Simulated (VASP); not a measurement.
# Se (P3_121) in VASP: further runs

The runs below take Se through single point, with PBEsol+D3(BJ).

Program: VASP 6.6.1. These are calculated values, not measurements. Logs are shortened: lines on timing, memory, paths and dates and some standing lists are left out, and cuts for length are marked.

## (1) The cell of the first run

It takes space group P3_121 (No. 152, trigonal). The conventional cell has a = 3.679 Å, b = 3.679 Å, c = 5.274 Å, α = 90.00°, β = 90.00°, γ = 120.00°. Within 3.2 Å of Se (site symmetry 2) lie 6 Se at 2.42 to 2.97 Å.

## (2) Single point, PBEsol+D3(BJ) (20.61 Å³/atom)

The input, INCAR:

```
SYSTEM = Se
ALGO = Normal
EDIFF = 1E-6
ENCUT = 520
GGA = PS
ISIF = 2
ISMEAR = 0
IVDW = 12
LASPH = .True.
LCHARG = .False.
LREAL = .False.
LWAVE = .False.
NBANDS = 16
NELM = 60
PREC = Accurate
SIGMA = 0.03
```

The input, KPOINTS:

```
k-points
0
Gamma
  12 12 8
  0 0 0
```

The input, POSCAR:

```
Se
1.0
    3.6791112793      0.0000000000      0.0000000000
   -1.8395556397      3.1862038312      0.0000000000
    0.0000000000      0.0000000000      5.2740060189
Se
3
Direct
    0.2610773134      0.0000000000      0.3333333333
    0.0000000000      0.2610773134      0.6666666667
    0.7389226866      0.7389226866      0.0000000000
```

Potentials or basis: VASP PAW PBE potentials, release 64 (Se).

Run with:

```sh
> cat potpaw_PBE.64/Se/POTCAR > POTCAR
> mpirun -np 1 vasp_std > vasp.out
```

OUTCAR:

```text
SYSTEM = Se
   EDIFF = 1E-6
   ENCUT = 520
   GGA = PS
   ISIF = 2
   ISMEAR = 0
   IVDW = 12
   LASPH = .True.
   LREAL = .False.
   NELM = 60
   PREC = Accurate
 IVDW          = 12

 ion  position               nearest neighbor table
   1  0.261  0.000  0.333-   3 2.42   2 2.42
   2  0.000  0.261  0.667-   3 2.42   1 2.42
   3  0.739  0.739  0.000-   1 2.42   2 2.42

  LATTYP: Found a hexagonal cell.
 ALAT       =     3.6791112793
 C/A-ratio  =     1.4335000000

  Lattice vectors:

 A1 = (   3.6791112793,   0.0000000000,   0.0000000000)
 A2 = (  -1.8395556397,   3.1862038312,   0.0000000000)
 A3 = (   0.0000000000,   0.0000000000,   5.2740060189)

Analysis of symmetry for initial positions (statically):
=====================================================================
 Subroutine PRICEL returns:
 Original cell was already a primitive cell.

 Routine SETGRP: Setting up the symmetry group for a
 hexagonal supercell.

 Subroutine GETGRP returns: Found  6 space group operations
 (whereof  2 operations were pure point group operations)
 out of a pool of 24 trial point group operations.

The static configuration has the point symmetry C_2 .
 The point group associated with its full space group is D_3 .

Analysis of symmetry for dynamics (positions and initial velocities):
=====================================================================
 Subroutine PRICEL returns:
 Original cell was already a primitive cell.

 Routine SETGRP: Setting up the symmetry group for a
 hexagonal supercell.

 Subroutine GETGRP returns: Found  6 space group operations
 (whereof  2 operations were pure point group operations)
 out of a pool of 24 trial point group operations.

The dynamic configuration has the point symmetry C_2 .
 The point group associated with its full space group is D_3 .

 Subroutine INISYM returns: Found  6 space group operations
 (whereof  2 operations are pure point group operations),
 and found     1 'primitive' translations

----------------------------------------------------------------------------------------

                                     Primitive cell

  volume of cell :      61.8240

  direct lattice vectors                    reciprocal lattice vectors
     3.679111279  0.000000000  0.000000000     0.271804771  0.156926558  0.000000000
    -1.839555640  3.186203831  0.000000000     0.000000000  0.313853116  0.000000000
     0.000000000  0.000000000  5.274006019     0.000000000  0.000000000  0.189609188

  length of vectors
     3.679111279  3.679111279  5.274006019     0.313853116  0.313853116  0.189609188

[... 79 lines left out ...]
   LASPH  =      T    aspherical Exc in radial PAW
   ENCUT  =  520.0 eV  38.22 Ry    6.18 a.u.   6.84  6.84  9.81*2*pi/ulx,y,z
   NELM   =     60;   NELMIN=  2; NELMDL= -5     # of ELM steps
   EDIFF  = 0.1E-05   stopping-criterion for ELM
   LREAL  =      F    real-space projection
[... 7 lines left out ...]
   TEBEG  =    0.0;   TEEND  =   0.0 temperature during run
   PSTRESS=    0.0 pullay stress
   NELECT =      18.0000    total number of electrons
   NUPDOWN=      -1.0000    fix difference up-down
   EMIN   =  10.00;   EMAX   =-10.00  energy-range for DOS
   EFERMI =   0.00;   METHOD = LEGACY
   ISMEAR =     0;   SIGMA  =   0.03  broadening in eV -4-tet -1-fermi 0-gaus
   EFERMI_NEDOS =   21; number of points for ismear=-14 and -15
   IALGO  =     38    algorithm
   IMIX   =      4    mixing-type and parameters
     AMIX     =   0.40;   BMIX     =  1.00
     AMIX_MAG =   1.60;   BMIX_MAG =  1.00
  volume/ion in A,a.u.               =      20.61       139.07
  Fermi-wavevector in a.u.,A,eV,Ry     =   1.085042  2.050432 16.018365  1.177317
  Thomas-Fermi vector in A             =   2.221147
   LORBIT       =      0    0 simple, 1 ext, 2 COOP (PROOUT), +10 PAW based schemes
   GGA     = PS    functional components
   LHFCALC =     F    Hartree Fock is set to
   AEXX    =    0.0000 exact exchange contribution
   IVDW    =    12    specifies the selected vdW correction
   LEPSILON=     F    determine dielectric tensor
   LRPA    =     F    only Hartree local field effects (RPA)
 non-spin polarized calculation
 Gauss-broadening in eV      SIGMA  =   0.03
  energy-cutoff  :      520.00
  volume of cell :       61.82
 maximum number of plane-waves:      1692
   NGX = 13   NGY = 13   NGZ = 19

 number of electron      18.0000000 magnetization

 Free energy of the ion-electron system (eV)
  ---------------------------------------------------
  ext. energy  EPLUGINS =         0.00000000
  ---------------------------------------------------
  free energy    TOTEN  =       -11.33400051 eV

  energy without entropy =      -11.33394174  energy(sigma->0) =      -11.33397113

 E-fermi :   5.5631     XC(G=0): -10.4582

 val. band max:        5.5631202468   @ k =   0.3333   0.3333   0.5000
 cond. band min:       5.5631202816   @ k =   0.3333   0.3333   0.5000
 fundamental gap:      0.0000000348
 Fermi energy:         5.5631202642

 k-point     1 :       0.0000    0.0000    0.0000
  band No.  band energies     occupation
      1     -11.5396      2.00000
      2      -7.1393      2.00000
      3      -7.1393      2.00000
      4       2.0870      2.00000
      5       2.4608      2.00000
      6       2.4608      2.00000
[... 433 lines left out ...]
      3      -6.0873      2.00000
      4       0.4388      2.00000
      5       0.8574      2.00000
      6       2.0773      2.00000
[... 8 lines left out ...]
     15      13.4368      0.00000
     16      14.3263      0.00000

 [... further k-points ...]

------------------------ aborting loop because EDIFF is reached ----------------------------------------

 Edisp (eV)   -1.09525

 E8    (eV) :    -0.6909

  FORCE on cell =-STRESS in cart. coord.  units (eV):
  Direction    XX          YY          ZZ          XY          YZ          ZX
  --------------------------------------------------------------------------------------
  -------------------------------------------------------------------------------------
  Total       2.36533     2.36533     1.66820    -0.00000    -0.00000     0.00000
  in kB      61.29794    61.29794    43.23155    -0.00000    -0.00000     0.00000
  external pressure =       55.28 kB  Pullay stress =        0.00 kB

 VOLUME and BASIS-vectors are now :
 -----------------------------------------------------------------------------
  energy-cutoff  :      520.00
  volume of cell :       61.82
      direct lattice vectors                 reciprocal lattice vectors
     3.679111279  0.000000000  0.000000000     0.271804771  0.156926558  0.000000000
    -1.839555640  3.186203831  0.000000000     0.000000000  0.313853116  0.000000000
     0.000000000  0.000000000  5.274006019     0.000000000  0.000000000  0.189609188

 POSITION                                       TOTAL-FORCE (eV/Angst)
 -----------------------------------------------------------------------------------
      0.96053      0.00000      1.75800         0.433416     -0.000000     -0.000000
     -0.48027      0.83185      3.51600        -0.216708      0.375349      0.000000
      1.35929      2.35436      0.00000        -0.216708     -0.375349      0.000000
 -----------------------------------------------------------------------------------
    total drift:                                0.000000      0.000001      0.000000

  FREE ENERGIE OF THE ION-ELECTRON SYSTEM (eV)
  ---------------------------------------------------
  free  energy   TOTEN  =       -12.4292539941 eV

  energy  without entropy=      -12.4291952243  energy(sigma->0) =      -12.42922461
```

OSZICAR:

```text
N       E                     dE             d eps       ncg     rms          rms(c)
DAV:   1     0.765053616335E+02    0.76505E+02   -0.76119E+03  4192   0.970E+02
DAV:   2    -0.712584439228E+01   -0.83631E+02   -0.79059E+02  5600   0.160E+02
DAV:   3    -0.113673574541E+02   -0.42415E+01   -0.42223E+01  5280   0.400E+01
DAV:   4    -0.113897766774E+02   -0.22419E-01   -0.22411E-01  5560   0.340E+00
DAV:   5    -0.113898901292E+02   -0.11345E-03   -0.11345E-03  5344   0.234E-01    0.836E+00
DAV:   6    -0.113489358296E+02    0.40954E-01   -0.22398E-02  5368   0.962E-01    0.511E+00
DAV:   7    -0.113347468502E+02    0.14189E-01   -0.44168E-02  5000   0.130E+00    0.168E-01
DAV:   8    -0.113339746083E+02    0.77224E-03   -0.70013E-03  4728   0.523E-01    0.103E-01
DAV:   9    -0.113339998309E+02   -0.25223E-04   -0.17723E-04  5984   0.874E-02    0.388E-02
DAV:  10    -0.113340006974E+02   -0.86644E-06   -0.13322E-05  5176   0.247E-02    0.493E-03
DAV:  11    -0.113340005140E+02    0.18340E-06   -0.38832E-06  5632   0.123E-02
   1 F= -.12429254E+02 E0= -.12429225E+02  d E =-.587697E-04
```

stdout:

```text
POSCAR found type information on POSCAR Se
 POSCAR found :  1 types and       3 ions
 scaLAPACK will be used
 -----------------------------------------------------------------------------
|                                                                             |
|                                                                             |
|     You enforced a specific xc type in the INCAR file but a different       |
|     I HOPE YOU KNOW WHAT YOU ARE DOING!                                     |
|                                                                             |
 -----------------------------------------------------------------------------

 LDA part: xc-table for (Slater+PW92), standard interpolation
 POSCAR, INCAR and KPOINTS ok, starting setup
 FFT: planning ... GRIDC
 FFT: planning ... GRID_SOFT
 FFT: planning ... GRID
 WAVECAR not read
 entering main loop
```

Run time: 54 s. Hardware: 1 thread of AMD EPYC 9R45 (Zen 5), shared host; peak memory 0.22 GiB.

Results:

```
Free energy                : -12.4293 eV
Pressure                   : 5.5 GPa
Largest force              : 0.433 eV/Å
Band gap on the k mesh     : zero (filled and empty bands touch)
Dispersion energy per atom : -0.365 eV
```

Forces in eV/Å, atoms in the order of the input:
```
Se   0.433  0.000  0.000
Se  -0.217  0.375  0.000
Se  -0.217 -0.375  0.000
```

Stress tensor (GPa, compression positive):
```
6.13 0.00 0.00
0.00 6.13 0.00
0.00 0.00 4.32
```

Caveat: the cell stands under pressure; the PAW data sets were made with another functional, which shifts forces and pressure a little.

## (3) Single point, PBEsol+D3(BJ) (20.61 Å³/atom)

The input, INCAR:

```
SYSTEM = Se
PREC = Accurate
ENCUT = 520
EDIFF = 1E-6
ISMEAR = 0
SIGMA = 0.03
LREAL = .False.
LASPH = .True.
NELM = 100
ALGO = Normal
ISIF = 2
LWAVE = .False.
LCHARG = .False.
GGA = PS
IVDW = 12
NBANDS = 16
```

The input, KPOINTS:

```
regular mesh
0
Gamma
  12 12 8
  0 0 0
```

The input, POSCAR:

```
Se
1.0
    3.8816618659      0.0000000000      0.0000000000
   -1.9408309330      3.3616177848      0.0000000000
    0.0000000000      0.0000000000      4.7379564736
Se
3
Direct
    0.2610773134      0.0000000000      0.3333333333
    0.0000000000      0.2610773134      0.6666666667
    0.7389226866      0.7389226866      0.0000000000
```

Potentials or basis: VASP PAW PBE potentials, release 64 (Se).

Run with:

```sh
> cat potpaw_PBE.64/Se/POTCAR > POTCAR
> mpirun -np 1 vasp_std > vasp.out
```

Run time: 50 s. Hardware: 1 thread of AMD EPYC 9R45 (Zen 5), shared host; peak memory 0.22 GiB.

Results (log left out):

```
Free energy                : -12.2912 eV
Pressure                   : 10.4 GPa
Largest force              : 0.741 eV/Å
Band gap on the k mesh     : 0.08 eV (least direct gap 0.88 eV)
Dispersion energy per atom : -0.365 eV
```

Forces on the atoms (eV/Å):
```
Se   0.741  0.000  0.000
Se  -0.371  0.642  0.000
Se  -0.371 -0.642  0.000
```

Stress tensor (GPa, compression positive):
```
 7.99  0.00  0.00
 0.00  7.99  0.00
 0.00  0.00 15.13
```

Levels at points of the mesh, in eV from the valence-band top:
```
           k point  band 5  band 6  band 7  band 8  band 9  band 10  band 11  band 12  band 13  band 14
(0.00, 0.00, 0.00)   -4.07   -4.07   -2.86   -2.86   -1.45     1.36     1.36     1.52     5.76     5.76
(0.50, 0.00, 0.00)   -6.22   -5.21   -4.70   -1.93   -1.39     1.08     1.11     3.07     4.93     8.36
(0.00, 0.00, 0.50)   -4.15   -4.15   -2.10   -2.10   -2.09     0.08     0.08     0.32     4.85     5.78
(0.50, 0.00, 0.50)   -5.37   -5.29   -3.65   -2.99   -0.05     1.45     2.68     2.98     5.61     6.91
```

Caveat: the stress differs along the axes, from 8 to 15 GPa; the PAW data sets were made with another functional, which shifts forces and pressure a little.

## (4) Single point, PBEsol+D3(BJ) (20.61 Å³/atom)

The input, INCAR:

```
SYSTEM = Se
PREC = Accurate ; ENCUT = 520
EDIFF = 1E-6 ; ISMEAR = 0
SIGMA = 0.03 ; LREAL = .FALSE.
LASPH = .TRUE. ; NELM = 100
ALGO = Normal ; ISIF = 2
LWAVE = .FALSE. ; LCHARG = .TRUE.
GGA = PS ; IVDW = 12
LELF = .TRUE. ; LVHAR = .TRUE.
NBANDS = 16
```

The input, KPOINTS:

```
regular mesh
0
G
  12 12 8
  0 0 0
```

The input, POSCAR:

```
Se
1.0
    3.7790133807      0.0000000000      0.0000000000
   -1.8895066903      3.2727215889      0.0000000000
    0.0000000000      0.0000000000      4.9988442939
Se
3
Direct
    0.2610773134      0.0000000000      0.3333333333
    0.0000000000      0.2610773134      0.6666666667
    0.7389226866      0.7389226866      0.0000000000
```

Run with:

```sh
> cat potpaw_PBE.64/Se/POTCAR > POTCAR
> mpirun -np 1 vasp_std > vasp.out
```

Wall time 48 s (1 thread of AMD EPYC 9R45 (Zen 5), shared host); peak memory 0.23 GiB.

Results (log left out):

```yaml
Free_energy: -12.4064 eV
Pressure: 8.1 GPa
Largest_force: 0.588 eV/Å
Band_gap_on_the_k_mesh: 0.22 eV
Dispersion_energy_per_atom: -0.365 eV
```

Forces in eV/Å, atoms in the order of the input:
```
Se   0.588  0.000  0.000
Se  -0.294  0.509  0.000
Se  -0.294 -0.509  0.000
```

Stress tensor (GPa, compression positive):
```
 6.84  0.00  0.00
 0.00  6.84  0.00
 0.00  0.00 10.51
```

Levels at points of the mesh, in eV from the valence-band top:
| k point | band 6 | band 7 | band 8 | band 9 | band 10 | band 11 | band 12 | band 13 |
| --- | --- | --- | --- | --- | --- | --- | --- | --- |
| (0.00, 0.00, 0.00) | -3.59 | -2.36 | -2.36 | -1.06 | 1.34 | 1.34 | 2.06 | 5.84 |
| (0.50, 0.00, 0.00) | -4.84 | -4.83 | -1.71 | -1.20 | 1.10 | 1.22 | 3.20 | 4.90 |
| (0.00, 0.00, 0.50) | -3.58 | -1.89 | -1.52 | -1.52 | 0.50 | 0.62 | 0.62 | 4.58 |
| (0.50, 0.00, 0.50) | -4.92 | -3.36 | -2.89 | -0.33 | 0.91 | 2.42 | 3.18 | 5.45 |

Caveat: the cell stands under pressure; the PAW data sets were made with another functional, which shifts forces and pressure a little. A k mesh can miss the band edges.

## (5) The runs side by side

| cell | gap on the mesh (eV) | pressure (GPa) | largest force (eV/Å) |
| --- | --- | --- | --- |
| a = 3.679, b = 3.679, c = 5.274 Å, angles 90.0, 90.0, 120.0°, 3 atoms | none | 5.5 | 0.43 |
| a = 3.882, b = 3.882, c = 4.738 Å, angles 90.0, 90.0, 120.0°, 3 atoms | 0.08 | 10.4 | 0.74 |
| a = 3.779, b = 3.779, c = 4.999 Å, angles 90.0, 90.0, 120.0°, 3 atoms | 0.22 | 8.1 | 0.59 |

Alike in all rows: task single point; level PBEsol+D3(BJ); potentials or basis VASP PAW PBE potentials, release 64 (Se); no spin polarisation; k mesh 12 × 12 × 8; cutoff (eV) 520; smearing gaussian 0.03 eV.

Caveats: the PAW data sets were made with another functional, which shifts forces and pressure a little; the cell stands under pressure (at least some runs); the stress differs along the axes, from 8 to 15 GPa (at least some runs).

Total energies depend on the potentials used, so only differences within one code and one set of settings carry meaning.
